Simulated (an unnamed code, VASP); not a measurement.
## One calculation of Si, two programs

```
Si
1.0
     4.39430    0.00000    0.00000
    -2.19715    3.80557    0.00000
     0.00000    0.00000    2.69371
Si
3
Direct
  0.00000 0.00000 0.00000
  0.33333 0.66667 0.50000
  0.66667 0.33333 0.50000
```

Alike in both runs: task relaxation of cell and atoms; functional LDA; k mesh 8 × 8 × 12; occupations fermi-dirac, width 0.1 eV; no spin polarisation.

```csv
,VASP,unnamed code
version,VASP 6.6.1,unnamed code
potentials or method,"VASP PAW LDA potentials, release 64 (Si), cutoff 600 eV","plane waves (420 eV) with PAW, scalar-relativistic"
valence electrons in the cell,12,12
```

```tsv
	VASP	unnamed code	unnamed code less VASP
relaxed volume (Å³/atom)	14.28	14.28	-0.005
relaxed cell length with the largest relative difference (Å)	2.535	2.534	-0.0010
```

LDA's correlation is that of Perdew and Zunger in VASP and of Perdew and Wang (1992) in the unnamed code.
